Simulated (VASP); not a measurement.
# Zn5Ga3N3O5 (P1) in VASP: notebook

Runs on Zn5Ga3N3O5. Level: PBEsol. Tasks: single point.

Program: VASP 6.6.1. These are calculated values, not measurements. Logs are shortened: lines on timing, memory, paths and dates and some standing lists are left out, and cuts for length are marked.

## Step 1: The cell of the first run

The typed cell holds 96 atoms: a = 9.636 Å, b = 11.127 Å, c = 10.407 Å, α = 90.00°, β = 90.00°, γ = 90.00°.

## Step 2: Single point, PBEsol

INCAR

```
  PREC = Accurate
  ENCUT = 700
  EDIFF = 1E-6
  ISMEAR = -1
  SIGMA = 0.05
  LREAL = Auto
  LASPH = True
  NELM = 120
  ALGO = Normal
  ISIF = 2
  LWAVE = False
  LCHARG = False
  GGA = PS
  ISYM = -1
  NBANDS = 486
  GGA_COMPAT = False
  KPAR = 1
```

KPOINTS

```
explicit points
1
Reciprocal
  0.25000000   0.25000000   0.25000000 1
```

POSCAR

```
Zn5Ga3N3O5
1.0
    9.6359890000      0.0000000000      0.0000000000
    0.0000000000     11.1266820000      0.0000000000
    0.0000000000      0.0000000000     10.4070730000
Zn Ga O N
30 18 30 18
Direct
    0.1654430000      0.0842010000      0.2514510000
    0.1667340000      0.0854850000      0.7504840000
    0.0017410000      0.3308530000      0.2534800000
    0.9997740000      0.3363530000      0.7478820000
    0.5027730000      0.0838920000      0.2520850000
    0.3357200000      0.3334560000      0.2491760000
    0.3333670000      0.3311360000      0.7511980000
    0.1670710000      0.5806690000      0.2487220000
    0.1696010000      0.5849300000      0.7472190000
    0.8347420000      0.0832540000      0.2499270000
    0.6656360000      0.3331780000      0.2524450000
    0.6650040000      0.3327560000      0.7503650000
    0.4997290000      0.5877240000      0.2466200000
    0.8368740000      0.5840590000      0.7511710000
    0.6654010000      0.8344030000      0.2484830000
    0.6636500000      0.8333300000      0.7498160000
    0.0007410000      0.1695830000      0.9982460000
    0.3354810000      0.1681800000      0.4990150000
    0.3317310000      0.1689660000      0.0027700000
    0.1687130000      0.4175320000      0.4981550000
    0.0002260000      0.6659000000      0.9989540000
    0.6633770000      0.1677110000      0.4982650000
    0.6662660000      0.1672370000      0.0015010000
    0.3329710000      0.6692270000      0.5021980000
    0.8345810000      0.4181720000      0.4977360000
    0.8335270000      0.4154700000      0.0025680000
    0.6681370000      0.6692320000      0.9981680000
    0.5037800000      0.9141640000      0.4974490000
    0.5030370000      0.9198270000      0.0006630000
    0.8337120000      0.9155440000      0.0014310000
    0.5005740000      0.0801470000      0.7520680000
    0.9976550000      0.8332150000      0.2516870000
    0.9989200000      0.8372580000      0.7489680000
    0.8335520000      0.0865330000      0.7496030000
    0.4980630000      0.5845320000      0.7469300000
    0.3328520000      0.8347440000      0.2514230000
    0.3304030000      0.8338500000      0.7516740000
    0.8306740000      0.5873560000      0.2478190000
    0.0000960000      0.1650640000      0.4984200000
    0.1697710000      0.4209600000      0.9999000000
    0.9986330000      0.6660520000      0.4998560000
    0.5011820000      0.4173080000      0.4993630000
    0.5000690000      0.4212420000      0.9998240000
    0.3302790000      0.6667640000      0.9992840000
    0.1666330000      0.9159420000      0.5025190000
    0.1661460000      0.9162310000      0.9993550000
    0.6649550000      0.6687390000      0.4977740000
    0.8312310000      0.9168890000      0.4987630000
    0.9966630000      0.1681230000      0.1882310000
    0.0027980000      0.1670070000      0.6896600000
    0.3340520000      0.1631900000      0.6894380000
    0.1653980000      0.4185190000      0.1873330000
    0.0030350000      0.6659000000      0.6903790000
    0.6673830000      0.1658290000      0.1885760000
    0.6660140000      0.1658480000      0.6867040000
    0.4992880000      0.4169220000      0.1880540000
    0.5008150000      0.4164440000      0.6842210000
    0.3326020000      0.6688510000      0.6888450000
    0.8298020000      0.4147750000      0.1874570000
    0.5021650000      0.9147100000      0.1894960000
    0.4984870000      0.9182240000      0.6883860000
    0.8371070000      0.9162820000      0.6890300000
    0.1660140000      0.0835430000      0.4400950000
    0.9996860000      0.3317140000      0.9380500000
    0.5035630000      0.0826500000      0.4387100000
    0.4997390000      0.0834690000      0.9384370000
    0.3324930000      0.3318150000      0.4459150000
    0.1665270000      0.5860550000      0.4391070000
    0.1673500000      0.5823300000      0.9360860000
    0.0015460000      0.8333960000      0.4362620000
    0.9988260000      0.8360160000      0.9397930000
    0.8376920000      0.0842620000      0.9392020000
    0.6632410000      0.3328690000      0.4383450000
    0.6668300000      0.3322180000      0.9388210000
    0.3337830000      0.8326410000      0.4378000000
    0.8343430000      0.5832600000      0.9407860000
    0.6640180000      0.8362620000      0.4393660000
    0.6676410000      0.8336490000      0.9357180000
    0.3331320000      0.1662220000      0.1861570000
    0.1676130000      0.4159110000      0.6907750000
    0.0002600000      0.6646690000      0.1905750000
    0.3326360000      0.6698330000      0.1868470000
    0.1630740000      0.9186810000      0.1918750000
    0.1638310000      0.9161110000      0.6888630000
    0.8276090000      0.4176170000      0.6876210000
    0.6685350000      0.6662290000      0.1867240000
    0.6665610000      0.6643150000      0.6877420000
    0.8316430000      0.9139540000      0.1918750000
    0.1658140000      0.0851800000      0.9390800000
    0.9998130000      0.3347590000      0.4391450000
    0.3342320000      0.3358040000      0.9399110000
    0.8362220000      0.0824020000      0.4433600000
    0.4959850000      0.5809150000      0.4367890000
    0.5026260000      0.5869970000      0.9389510000
    0.3333550000      0.8343800000      0.9379470000
    0.8331640000      0.5861850000      0.4383460000
```

Potentials or basis: VASP PAW PBE potentials, release 64 (Zn, Ga_d, O, N).

On the command line:

```console
$ cat potpaw_PBE.64/Zn/POTCAR potpaw_PBE.64/Ga_d/POTCAR potpaw_PBE.64/O/POTCAR potpaw_PBE.64/N/POTCAR > POTCAR
$ mpirun -np 4 vasp_std > vasp.out
```

OUTCAR:

```text
PREC = Accurate
   ENCUT = 700
   EDIFF = 1E-6
   ISMEAR = -1
   LREAL = Auto
   LASPH = True
   NELM = 120
   ISIF = 2
   GGA = PS
   ISYM = -1

 ion  position               nearest neighbor table
   1  0.165  0.084  0.251-  83 1.94  63 1.96  79 1.98  49 1.99
   2  0.167  0.085  0.750-  50 1.93  51 1.94  89 1.96  84 1.99
   3  0.002  0.331  0.253-  90 1.93  49 1.93  52 1.98  59 2.02
   4  1.000  0.336  0.748-  80 1.94  50 1.98  64 1.98  85 1.99
   5  0.503  0.084  0.252-  65 1.94  54 1.95  60 1.99  79 2.00
   6  0.336  0.333  0.249-  56 1.94  79 1.97  52 2.00  67 2.05
[... 88 lines left out ...]
  95  0.333  0.834  0.938-  37 1.94  46 1.96  44 1.97  29 2.00
  96  0.833  0.586  0.438-  41 1.93  47 1.96  25 1.97  38 1.98

IMPORTANT INFORMATION: All symmetrisations will be switched off!
NOSYMM: (Re-)initialisation of all symmetry stuff for point group C_1.

----------------------------------------------------------------------------------------

                                     Primitive cell

  volume of cell :    1115.8108

  direct lattice vectors                    reciprocal lattice vectors
     9.635989000  0.000000000  0.000000000     0.103777620  0.000000000  0.000000000
     0.000000000 11.126682000  0.000000000     0.000000000  0.089874052  0.000000000
     0.000000000  0.000000000 10.407073000     0.000000000  0.000000000  0.096088497

  length of vectors
     9.635989000 11.126682000 10.407073000     0.103777620  0.089874052  0.096088497

  position of ions in fractional coordinates (direct lattice)
     0.165443000  0.084201000  0.251451000
     0.166734000  0.085485000  0.750484000
     0.001741000  0.330853000  0.253480000
     0.999774000  0.336353000  0.747882000
     0.502773000  0.083892000  0.252085000
     0.335720000  0.333456000  0.249176000
[... 88 lines left out ...]
     0.333355000  0.834380000  0.937947000
     0.833164000  0.586185000  0.438346000

  ion indices of the primitive-cell ions
   primitive index   ion index
                 1           1
                 2           2
                 3           3
                 4           4
                 5           5
                 6           6
[... 88 lines left out ...]
                95          95
                96          96

----------------------------------------------------------------------------------------

 KPOINTS: explicit points

Read explicit list of k-points.

 Found      1 k-points:

 Following reciprocal coordinates:
            Coordinates               Weight
  0.250000  0.250000  0.250000      1.000000
   k-points           NKPTS =      1   k-points in BZ     NKDIM =      1   number of bands    NBANDS=    488
   number of dos      NEDOS =    301   number of ions     NIONS =     96
   total plane-waves  NPLWV = 725760
   dimension x,y,z NGX =    84 NGY =   96 NGZ =   90
   dimension x,y,z NGXF=   168 NGYF=  192 NGZF=  180
   ions per type =              30  18  30  18
   NGX,Y,Z   is equivalent  to a cutoff of  14.49, 14.34, 14.38 a.u.
   NGXF,Y,Z  is equivalent  to a cutoff of  28.98, 28.69, 28.75 a.u.
 SYSTEM =  unknown system
   PREC   = accura    normal or accurate (medium, high low for compatibility)
   ISTART =      0    job   : 0-new  1-cont  2-samecut
   ICHARG =      2    charge: 1-file 2-atom 10-const
   ISPIN  =      1    spin polarized calculation?
   LNONCOLLINEAR =      F non collinear calculations
   LSORBIT =      F    spin-orbit coupling
   LASPH  =      T    aspherical Exc in radial PAW
   ENCUT  =  700.0 eV  51.45 Ry    7.17 a.u.  20.79 24.00 22.45*2*pi/ulx,y,z
   NELM   =    120;   NELMIN=  2; NELMDL= -5     # of ELM steps
   EDIFF  = 0.1E-05   stopping-criterion for ELM
   LREAL  =      T    real-space projection
   EDIFFG = 0.1E-04   stopping-criterion for IOM
   NSW    =      0    number of steps for IOM
   IBRION =     -1    ionic relax: 0-MD 1-quasi-New 2-CG
   NFREE  =      0    steps in history (QN), initial steepest desc. (CG)
   ISIF   =      2    stress and relaxation
   ISYM   =     -1    0-nonsym 1-usesym 2-fastsym
[... 1 lines left out ...]
   TEBEG  =    0.0;   TEEND  =   0.0 temperature during run
   PSTRESS=    0.0 pullay stress
   NELECT =     864.0000    total number of electrons
   NUPDOWN=      -1.0000    fix difference up-down
   EMIN   =  10.00;   EMAX   =-10.00  energy-range for DOS
   EFERMI =   0.00;   METHOD = LEGACY
   ISMEAR =    -1;   SIGMA  =   0.05  broadening in eV -4-tet -1-fermi 0-gaus
   EFERMI_NEDOS =   21; number of points for ismear=-14 and -15
   IALGO  =     38    algorithm
   IMIX   =      4    mixing-type and parameters
     AMIX     =   0.40;   BMIX     =  1.00
     AMIX_MAG =   1.60;   BMIX_MAG =  1.00
  volume/ion in A,a.u.               =      11.62        78.44
  Fermi-wavevector in a.u.,A,eV,Ry     =   1.503312  2.840848 30.748459  2.259948
  Thomas-Fermi vector in A             =   2.614439
   LORBIT       =      0    0 simple, 1 ext, 2 COOP (PROOUT), +10 PAW based schemes
   GGA     = PS    functional components
   LHFCALC =     F    Hartree Fock is set to
   AEXX    =    0.0000 exact exchange contribution
   IVDW    =     0    specifies the selected vdW correction
   LEPSILON=     F    determine dielectric tensor
   LRPA    =     F    only Hartree local field effects (RPA)
 non-spin polarized calculation
  energy-cutoff  :      700.00
  volume of cell :     1115.81
 maximum number of plane-waves:     46928
 NGX is ok and might be reduce to    84

 number of electron     863.9999986 magnetization

 Free energy of the ion-electron system (eV)
  ---------------------------------------------------
  ext. energy  EPLUGINS =         0.00000000
  ---------------------------------------------------
  free energy    TOTEN  =      -512.94046523 eV

  energy without entropy =     -512.85988790  energy(sigma->0) =     -512.90017656

 E-fermi :   4.0424     XC(G=0): -11.5344

 val. band max:        3.9152576187   @ k =   0.2500   0.2500   0.2500
 cond. band min:       4.1451997263   @ k =   0.2500   0.2500   0.2500
 fundamental gap:      0.2299421077
 Fermi energy:         4.0424448602

 k-point     1 :       0.2500    0.2500    0.2500
  band No.  band energies     occupation
      1     -17.9376      2.00000
      2     -17.7547      2.00000
      3     -17.1377      2.00000
      4     -16.9326      2.00000
      5     -16.8679      2.00000
      6     -16.7404      2.00000
[... 436 lines left out ...]
    443       6.6976      0.00000
    444       6.7905      0.00000
 [bands above 444 left out]

------------------------ aborting loop because EDIFF is reached ----------------------------------------

  FORCE on cell =-STRESS in cart. coord.  units (eV):
  Direction    XX          YY          ZZ          XY          YZ          ZX
  --------------------------------------------------------------------------------------
  -------------------------------------------------------------------------------------
  Total       13.8315683      9.7121990     12.2814632     -0.8278521     -2.3452947     -0.9785634
  in kB       19.8605575     13.9456121     17.6347830     -1.1887014     -3.3675763     -1.4051056
  external PRESSURE =      17.1469842 kB  Pullay stress =       0.0000000 kB

 VOLUME and BASIS-vectors are now :
 -----------------------------------------------------------------------------
  energy-cutoff  :      700.00
  volume of cell :     1115.81
      direct lattice vectors                 reciprocal lattice vectors
     9.635989000  0.000000000  0.000000000     0.103777620  0.000000000  0.000000000
     0.000000000 11.126682000  0.000000000     0.000000000  0.089874052  0.000000000
     0.000000000  0.000000000 10.407073000     0.000000000  0.000000000  0.096088497

 POSITION                                       TOTAL-FORCE (eV/Angst)
 -----------------------------------------------------------------------------------
      1.59421      0.93688      2.61687         0.671394      0.716121     -1.767555
      1.60665      0.95116      7.81034         0.194617     -0.282030      1.680534
      0.01678      3.68130      2.63798        -0.225307     -0.041157      0.385809
      9.63381      3.74249      7.78326        -0.380435      1.671228     -0.648252
      4.84472      0.93344      2.62347        -1.168866      0.731019     -1.072228
      3.23499      3.71026      2.59319        -0.308030     -1.279729     -0.407284
[... 88 lines left out ...]
      3.21221      9.28388      9.76128        -0.666955     -0.693963     -1.049510
      8.02836      6.52229      4.56190         0.329770      1.620890     -0.081102
 -----------------------------------------------------------------------------------
    total drift:                               -0.015442     -0.041275     -0.022012

  FREE ENERGIE OF THE ION-ELECTRON SYSTEM (eV)
  ---------------------------------------------------
  free  energy   TOTEN  =      -512.9404652260 eV

  energy  without entropy=     -512.8598879011  energy(sigma->0) =     -512.90017656
```

It took 19 min on 4 MPI ranks of Intel Xeon Platinum 8259CL at 2.50GHz (Skylake/Cascade Lake), shared host; peak memory 0.68 GiB.

What came out:

| Item | Value |
| --- | --- |
| Free energy | -512.9405 eV |
| Pressure | 1.7 GPa |
| Largest force | 3.550 eV/Å |

Forces in eV/Å, atoms in the order of the input:
```
Zn   0.671  0.716 -1.768
Zn   0.195 -0.282  1.681
Zn  -0.225 -0.041  0.386
Zn  -0.380  1.671 -0.648
Zn  -1.169  0.731 -1.072
Zn  -0.308 -1.280 -0.407
Zn  -1.281  0.866  0.520
Zn   0.076  1.275 -0.473
Zn  -0.195 -2.411 -0.292
Zn   0.047 -0.757 -0.129
Zn  -0.040 -0.175 -0.615
Zn   1.474  1.431 -0.068
Zn   0.258  0.558  0.000
Zn  -1.406 -1.590  0.002
Zn   0.956 -1.169 -1.352
Zn  -0.036 -1.866  0.560
Zn   1.324 -0.547  0.817
Zn   0.277 -0.125 -0.331
Zn  -1.070  0.368  0.443
Zn  -1.306 -0.434  1.322
Zn  -0.667 -0.258  1.514
Zn   1.064 -0.087 -0.903
Zn   0.081  0.061  0.686
Zn   0.686 -1.634 -0.997
Zn   0.679 -0.029  1.099
Zn   0.145  0.433 -0.464
Zn  -0.020 -0.283  1.068
Zn  -0.541  1.071 -0.090
Zn  -0.309 -0.928  0.284
Zn  -0.758  0.019  1.720
Ga  -0.797  0.869  0.557
Ga  -0.552 -0.495 -3.472
Ga   1.042 -0.910  1.091
Ga   0.696  0.967  0.754
Ga   1.660 -0.084  1.001
Ga  -0.593 -0.753 -2.388
Ga  -0.329  0.114  1.244
Ga   0.002  0.508 -0.440
Ga  -0.874  2.483 -0.713
Ga   0.267 -1.803 -0.273
Ga  -0.392 -2.462 -0.731
Ga  -0.163  0.903 -0.675
Ga  -0.692 -0.207 -0.002
Ga   1.463  0.540  1.285
Ga   0.684  0.828  0.065
Ga   0.853  2.061  0.819
Ga  -0.279 -2.164  0.476
Ga  -0.714  1.569 -1.365
O   -0.004  0.196 -0.231
O   -1.601 -1.330 -0.715
O    2.009 -0.914 -0.223
O    0.084 -0.294 -1.389
O    0.105  2.624 -0.800
O    0.163  0.378 -0.156
O   -0.497 -1.718  1.286
O    0.465 -0.060 -0.992
O   -0.335  0.558 -0.502
O    0.697  1.293  0.561
O    0.199  0.768  0.477
O   -1.350 -0.008  0.666
O   -0.977  0.621  0.159
O    0.286  0.568 -0.262
O   -0.335 -1.501  1.547
O    0.856  1.476  0.944
O   -0.621 -0.625  0.963
O    0.730  0.037 -2.071
O    1.830  0.608 -0.339
O   -1.040  1.443  0.971
O    0.287  0.123  0.452
O    0.218  0.152  1.731
O    0.628 -0.315 -2.313
O   -1.045 -0.106 -2.263
O   -1.342  0.176  0.523
O   -1.118  0.289  0.597
O   -1.006  1.349  0.215
O    0.569  0.015 -0.372
O    1.385 -0.298  1.139
O    0.167  1.101 -0.542
N    0.375 -0.028  1.493
N    0.548  0.514 -0.216
N   -0.473  0.494  0.467
N   -0.274  0.731 -0.374
N    0.378 -1.323  0.364
N    0.155 -1.055 -1.333
N    0.075 -0.617  0.377
N    0.365 -0.299  0.376
N   -0.945  1.020 -0.804
N    1.030  0.325  0.339
N   -0.201 -1.670 -0.267
N    0.491 -1.785  0.241
N    0.422  1.012  0.520
N    0.272 -1.204  1.281
N    0.648 -0.046  1.248
N   -1.439 -0.870 -1.368
N   -0.667 -0.694 -1.050
N    0.330  1.621 -0.081
```

Caveat: the PAW data sets were made with another functional, which shifts forces and pressure a little.

(Continued in part 2 of 2.)
